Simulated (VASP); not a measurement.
# TaS2 (v_r2.b) in VASP: single point with PBEsol+D3(BJ)

Aim: the single point of TaS2 (v_r2.b) with PBEsol+D3(BJ).

Everything below comes from runs of VASP 6.6.1. Logs are shortened: lines on timing, memory, paths and dates and some standing lists are left out, and cuts for length are marked.

### 1 The cell of the first run

The cell holds a slab with vacuum, 3 atoms: a = 3.257 Å, b = 3.257 Å, c = 24.680 Å, α = 90.00°, β = 90.00°, γ = 120.00°.

### 2 Single point, PBEsol+D3(BJ)

INCAR

```
ALGO = Normal
DIPOL = 0.5 0.5 0.635
EDIFF = 1E-6
ENCUT = 400
GGA = PS
GGA_COMPAT = False
IDIPOL = 3
ISIF = 2
ISMEAR = 0
IVDW = 12
LASPH = True
LCHARG = True
LDIPOL = True
LELF = True
LREAL = False
LVACPOTAV = True
LVHAR = True
LWAVE = False
NBANDS = 18
NELM = 120
NELMDL = -8
PREC = Accurate
SIGMA = 0.04
```

KPOINTS

```
k-points
0
Gamma
  12 12 1
```

POSCAR

```
TaS2
1.0
    3.2573325138      0.0000000000      0.0000000000
   -1.6286662569      2.8209327055      0.0000000000
    0.0000000000      0.0000000000     24.6800000000
S Ta
2 1
Direct
    0.6666666667      0.3333333333      0.5716813159
    0.6666666667      0.3333333333      0.6986207470
    0.3333333333      0.6666666667      0.6348650731
```

Potentials or basis: VASP PAW PBE potentials, release 64 (S, Ta_pv).

The run is started by

```console
$ cat potpaw_PBE.64/S/POTCAR potpaw_PBE.64/Ta_pv/POTCAR > POTCAR
$ mpirun -np 1 vasp_std > vasp.out
```

OUTCAR:

```text
EDIFF = 1E-6
   ENCUT = 400
   GGA = PS
   ISIF = 2
   ISMEAR = 0
   IVDW = 12
   LASPH = True
   LREAL = False
   NELM = 120
   NELMDL = -8
   PREC = Accurate
 IVDW          = 12

 ion  position               nearest neighbor table
   1  0.667  0.333  0.572-   3 2.44   3 2.44   3 2.44
   2  0.667  0.333  0.699-   3 2.45   3 2.45   3 2.45
   3  0.333  0.667  0.635-   1 2.44   1 2.44   1 2.44   2 2.45   2 2.45   2 2.45

  LATTYP: Found a hexagonal cell.
 ALAT       =     3.2573325138
 C/A-ratio  =     7.5767518040

  Lattice vectors:

 A1 = (   3.2573325138,   0.0000000000,   0.0000000000)
 A2 = (  -1.6286662569,   2.8209327055,   0.0000000000)
 A3 = (   0.0000000000,   0.0000000000,  24.6800000000)

Analysis of symmetry for initial positions (statically):
=====================================================================
 Subroutine PRICEL returns:
 Original cell was already a primitive cell.

 Routine SETGRP: Setting up the symmetry group for a
 hexagonal supercell.

 Subroutine GETGRP returns: Found  6 space group operations
 (whereof  6 operations were pure point group operations)
 out of a pool of 24 trial point group operations.

The static configuration has the point symmetry C_3v.

Analysis of symmetry for dynamics (positions and initial velocities):
=====================================================================
 Subroutine PRICEL returns:
 Original cell was already a primitive cell.

 Routine SETGRP: Setting up the symmetry group for a
 hexagonal supercell.

 Subroutine GETGRP returns: Found  6 space group operations
 (whereof  6 operations were pure point group operations)
 out of a pool of 24 trial point group operations.

The dynamic configuration has the point symmetry C_3v.

 Subroutine INISYM returns: Found  6 space group operations
 (whereof  6 operations are pure point group operations),
 and found     1 'primitive' translations

----------------------------------------------------------------------------------------

                                     Primitive cell

  volume of cell :     226.7775

  direct lattice vectors                    reciprocal lattice vectors
     3.257332514  0.000000000  0.000000000     0.306999668  0.177246341  0.000000000
    -1.628666257  2.820932706  0.000000000     0.000000000  0.354492682  0.000000000
     0.000000000  0.000000000 24.680000000     0.000000000  0.000000000  0.040518639

  length of vectors
     3.257332514  3.257332514 24.680000000     0.354492682  0.354492682  0.040518639

  position of ions in fractional coordinates (direct lattice)
     0.666666667  0.333333333  0.571681316
     0.666666667  0.333333333  0.698620747
     0.333333333  0.666666667  0.634865073

  ion indices of the primitive-cell ions
   primitive index   ion index
                 1           1
                 2           2
                 3           3

----------------------------------------------------------------------------------------

 KPOINTS: k-points

Automatic generation of k-mesh.
 Grid dimensions read from file:
 generate k-points for:   12   12    1

 Generating k-lattice:

  Cartesian coordinates                     Fractional coordinates (reciprocal lattice)
     0.025583306  0.014770528  0.000000000     0.083333333  0.000000000  0.000000000
     0.000000000  0.029541057  0.000000000     0.000000000  0.083333333  0.000000000
     0.000000000  0.000000000  0.040518639     0.000000000  0.000000000  1.000000000

  Length of vectors
     0.029541057  0.029541057  0.040518639

  Shift w.r.t. Gamma in fractional coordinates (k-lattice)
     0.000000000  0.000000000  0.000000000

 Subroutine IBZKPT returns following result:
 ===========================================

 Found     19 irreducible k-points:

 Following reciprocal coordinates:
            Coordinates               Weight
  0.000000  0.000000  0.000000      1.000000
  0.083333  0.000000  0.000000      6.000000
  0.166667  0.000000  0.000000      6.000000
  0.250000  0.000000  0.000000      6.000000
  0.333333  0.000000  0.000000      6.000000
  0.416667  0.000000  0.000000      6.000000
[... 11 lines left out ...]
  0.333333  0.250000  0.000000     12.000000
  0.333333  0.333333  0.000000      2.000000
   k-points           NKPTS =     19   k-points in BZ     NKDIM =     19   number of bands    NBANDS=     18
   number of dos      NEDOS =    301   number of ions     NIONS =      3
   total plane-waves  NPLWV =  93312
   dimension x,y,z NGX =    24 NGY =   24 NGZ =  162
   dimension x,y,z NGXF=    48 NGYF=   48 NGZF=  324
   ions per type =               2   1
   NGX,Y,Z   is equivalent  to a cutoff of  12.25, 12.25, 10.91 a.u.
   NGXF,Y,Z  is equivalent  to a cutoff of  24.50, 24.50, 21.82 a.u.
 SYSTEM =  unknown system
   PREC   = accura    normal or accurate (medium, high low for compatibility)
   ISTART =      0    job   : 0-new  1-cont  2-samecut
   ICHARG =      2    charge: 1-file 2-atom 10-const
   ISPIN  =      1    spin polarized calculation?
   LNONCOLLINEAR =      F non collinear calculations
   LSORBIT =      F    spin-orbit coupling
   LASPH  =      T    aspherical Exc in radial PAW
   ENCUT  =  400.0 eV  29.40 Ry    5.42 a.u.   5.31  5.31 40.25*2*pi/ulx,y,z
   NELM   =    120;   NELMIN=  2; NELMDL= -8     # of ELM steps
   EDIFF  = 0.1E-05   stopping-criterion for ELM
   LREAL  =      F    real-space projection
   EDIFFG = 0.1E-04   stopping-criterion for IOM
   NSW    =      0    number of steps for IOM
   IBRION =     -1    ionic relax: 0-MD 1-quasi-New 2-CG
   NFREE  =      0    steps in history (QN), initial steepest desc. (CG)
   ISIF   =      2    stress and relaxation
   ISYM   =      2    0-nonsym 1-usesym 2-fastsym
   POTIM  = 0.5000    time-step for ionic-motion
   TEBEG  =    0.0;   TEEND  =   0.0 temperature during run
   PSTRESS=    0.0 pullay stress
   NELECT =      23.0000    total number of electrons
   NUPDOWN=      -1.0000    fix difference up-down
   EMIN   =  10.00;   EMAX   =-10.00  energy-range for DOS
   EFERMI =   0.00;   METHOD = LEGACY
   ISMEAR =     0;   SIGMA  =   0.04  broadening in eV -4-tet -1-fermi 0-gaus
   EFERMI_NEDOS =   21; number of points for ismear=-14 and -15
   IALGO  =     38    algorithm
   IMIX   =      4    mixing-type and parameters
     AMIX     =   0.40;   BMIX     =  1.00
     AMIX_MAG =   1.60;   BMIX_MAG =  1.00
  volume/ion in A,a.u.               =      75.59       510.12
  Fermi-wavevector in a.u.,A,eV,Ry     =   0.763456  1.442723  7.930364  0.582865
  Thomas-Fermi vector in A             =   1.863142
   LORBIT       =      0    0 simple, 1 ext, 2 COOP (PROOUT), +10 PAW based schemes
   GGA     = PS    functional components
   LHFCALC =     F    Hartree Fock is set to
   AEXX    =    0.0000 exact exchange contribution
   IVDW    =    12    specifies the selected vdW correction
   LEPSILON=     F    determine dielectric tensor
   LRPA    =     F    only Hartree local field effects (RPA)
 non-spin polarized calculation
 Gauss-broadening in eV      SIGMA  =   0.04
  energy-cutoff  :      400.00
  volume of cell :      226.78
 maximum number of plane-waves:      4156
 NGX is ok and might be reduce to    24
   NGX = 11   NGY = 11   NGZ = 81

 dipolmoment           0.000000      0.000000     -0.000001 electrons x Angstroem

 number of electron      22.9999999 magnetization

 dipolmoment           0.000000      0.000000      0.001723 electrons x Angstroem

 Free energy of the ion-electron system (eV)
  ---------------------------------------------------
  ext. energy  EPLUGINS =         0.00000000
  ---------------------------------------------------
  free energy    TOTEN  =       -24.57969750 eV

  energy without entropy =      -24.57825030  energy(sigma->0) =      -24.57897390

 E-fermi :  -3.2750     XC(G=0):  -3.0501

 val. band max:       -3.2834941309   @ k =   0.2500   0.0000   0.0000
 cond. band min:      -3.1679115645   @ k =   0.3333   0.1667   0.0000
 fundamental gap:      0.1155825664
 Fermi energy:        -3.2750113899

 k-point     1 :       0.0000    0.0000    0.0000
  band No.  band energies     occupation
      1     -37.5564      2.00000
      2     -37.3863      2.00000
      3     -37.3863      2.00000
      4     -17.4349      2.00000
      5     -15.7942      2.00000
      6      -9.0378      2.00000
[... 10 lines left out ...]
     17       1.7374      0.00000
     18       2.4366      0.00000

 k-point     2 :       0.0833    0.0000    0.0000
  band No.  band energies     occupation
      1     -37.5513      2.00000
      2     -37.4130      2.00000
      3     -37.3923      2.00000
      4     -17.3257      2.00000
      5     -15.7608      2.00000
      6      -8.9068      2.00000
[... 10 lines left out ...]
     17       2.1790      0.00000
     18       2.5728      0.00000

 k-point     3 :       0.1667    0.0000    0.0000
  band No.  band energies     occupation
      1     -37.5374      2.00000
      2     -37.4853      2.00000
      3     -37.4088      2.00000
      4     -17.0164      2.00000
      5     -15.6663      2.00000
      6      -8.5524      2.00000
[... 10 lines left out ...]
     17       2.8192      0.00000
     18       2.9584      0.00000

 k-point     4 :       0.2500    0.0000    0.0000
  band No.  band energies     occupation
      1     -37.5825      2.00000
      2     -37.5183      2.00000
      3     -37.4312      2.00000
      4     -16.5622      2.00000
      5     -15.5282      2.00000
      6      -8.1874      2.00000
[... 10 lines left out ...]
     17       3.3794      0.00000
     18       3.5502      0.00000

 k-point     5 :       0.3333    0.0000    0.0000
  band No.  band energies     occupation
      1     -37.6778      2.00000
      2     -37.4992      2.00000
      3     -37.4536      2.00000
      4     -16.0574      2.00000
      5     -15.3779      2.00000
      6      -8.4877      2.00000
[... 10 lines left out ...]
     17       3.6612      0.00000
     18       4.2174      0.00000

 k-point     6 :       0.4167    0.0000    0.0000
  band No.  band energies     occupation
      1     -37.7465      2.00000
      2     -37.4851      2.00000
      3     -37.4698      2.00000
      4     -15.6412      2.00000
      5     -15.2578      2.00000
      6      -8.9731      2.00000
[... 10 lines left out ...]
     17       2.9226      0.00000
     18       4.6275      0.00000

 k-point     7 :       0.5000    0.0000    0.0000
  band No.  band energies     occupation
      1     -37.7715      2.00000
      2     -37.4800      2.00000
      3     -37.4758      2.00000
      4     -15.4756      2.00000
      5     -15.2110      2.00000
      6      -9.1672      2.00000
[... 10 lines left out ...]
     17       2.3138      0.00000
     18       4.7584      0.00000

 k-point     8 :       0.0833    0.0833    0.0000
  band No.  band energies     occupation
      1     -37.5418      2.00000
      2     -37.4612      2.00000
      3     -37.4049      2.00000
      4     -17.1163      2.00000
      5     -15.6967      2.00000
      6      -8.6609      2.00000
[... 10 lines left out ...]
     17       2.6790      0.00000
     18       2.8339      0.00000
[... 124 lines left out ...]
     17       4.2837      0.00000
     18       4.6504      0.00000

 k-point    15 :       0.3333    0.1667    0.0000
  band No.  band energies     occupation
      1     -37.7237      2.00000
      2     -37.5258      2.00000
      3     -37.4800      2.00000
      4     -15.4915      2.00000
      5     -15.1937      2.00000
      6      -8.6472      2.00000
[... 10 lines left out ...]
     17       3.4907      0.00000
     18       5.1708      0.00000

 k-point    16 :       0.4167    0.1667    0.0000
  band No.  band energies     occupation
      1     -37.7402      2.00000
      2     -37.5363      2.00000
      3     -37.4756      2.00000
      4     -15.3466      2.00000
      5     -15.1479      2.00000
      6      -8.7685      2.00000
[... 10 lines left out ...]
     17       2.9413      0.00000
     18       5.6508      0.00000

 k-point    17 :       0.2500    0.2500    0.0000
  band No.  band energies     occupation
      1     -37.7010      2.00000
      2     -37.5492      2.00000
      3     -37.4800      2.00000
      4     -15.4968      2.00000
      5     -15.1879      2.00000
      6      -8.4006      2.00000
[... 10 lines left out ...]
     17       4.0740      0.00000
     18       5.0355      0.00000

 k-point    18 :       0.3333    0.2500    0.0000
  band No.  band energies     occupation
      1     -37.7057      2.00000
      2     -37.5877      2.00000
      3     -37.4730      2.00000
      4     -15.2723      2.00000
      5     -15.1090      2.00000
      6      -8.3618      2.00000
[... 10 lines left out ...]
     17       3.6200      0.00000
     18       4.8812      0.00000

 k-point    19 :       0.3333    0.3333    0.0000
  band No.  band energies     occupation
      1     -37.6769      2.00000
      2     -37.6326      2.00000
      3     -37.4704      2.00000
      4     -15.1917      2.00000
      5     -15.0742      2.00000
      6      -8.4024      2.00000
[... 10 lines left out ...]
     17       3.9200      0.00000
     18       4.2614      0.00000

------------------------ aborting loop because EDIFF is reached ----------------------------------------

 Edisp (eV)   -0.72412

 E8    (eV) :    -0.4930

  FORCE on cell =-STRESS in cart. coord.  units (eV):
  Direction    XX          YY          ZZ          XY          YZ          ZX
  --------------------------------------------------------------------------------------
  -------------------------------------------------------------------------------------
  Total       0.57364     0.57364     0.11767     0.00000     0.00000     0.00000
  in kB       4.05278     4.05278     0.83136     0.00000     0.00000     0.00000
  external pressure =        2.98 kB  Pullay stress =        0.00 kB

 VOLUME and BASIS-vectors are now :
 -----------------------------------------------------------------------------
  energy-cutoff  :      400.00
  volume of cell :      226.78
      direct lattice vectors                 reciprocal lattice vectors
     3.257332514  0.000000000  0.000000000     0.306999668  0.177246341  0.000000000
    -1.628666257  2.820932706  0.000000000     0.000000000  0.354492682  0.000000000
     0.000000000  0.000000000 24.680000000     0.000000000  0.000000000  0.040518639

 POSITION                                       TOTAL-FORCE (eV/Angst)
 -----------------------------------------------------------------------------------
      1.62867      0.94031     14.10909        -0.000000      0.000000     -0.135317
      1.62867      0.94031     17.24196         0.000000     -0.000000     -0.042220
     -0.00000      1.88062     15.66847         0.000000      0.000000      0.177537
 -----------------------------------------------------------------------------------
    total drift:                               -0.000000      0.000000     -0.000302

  FREE ENERGIE OF THE ION-ELECTRON SYSTEM (eV)
  ---------------------------------------------------
  free  energy   TOTEN  =       -25.3038146348 eV

  energy  without entropy=      -25.3023674347  energy(sigma->0) =      -25.30309103

 vacuum level on the upper side and lower side of the slab         2.685         2.652
```

It took 4.2 min on 1 thread of AMD EPYC 7R13, shared host; peak memory 0.28 GiB.

Results:

```yaml
Free_energy: -25.3038 eV
Largest_force: 0.178 eV/Å
Dispersion_energy_per_atom: -0.241 eV
```

Forces in eV/Å, atoms in the order of the input:
```
S    0.000  0.000 -0.135
S    0.000  0.000 -0.042
Ta   0.000  0.000  0.178
```

Levels at points of the mesh, in eV from the Fermi level:
| k point | band 7 | band 8 | band 9 | band 10 | band 11 | band 12 | band 13 | band 14 | band 15 | band 16 |
| --- | --- | --- | --- | --- | --- | --- | --- | --- | --- | --- |
| (0.00, 0.00, 0.00) | -2.29 | -2.29 | -1.63 | -1.09 | -1.09 | 0.94 | 3.52 | 3.52 | 3.60 | 3.60 |
| (0.50, 0.00, 0.00) | -4.54 | -3.85 | -2.84 | -1.60 | -1.02 | -0.26 | 4.03 | 4.37 | 4.63 | 5.58 |

Caveat: the PAW data sets were made with another functional, which shifts forces and pressure a little; spin-orbit coupling is left out, which moves the levels of the heavy elements.
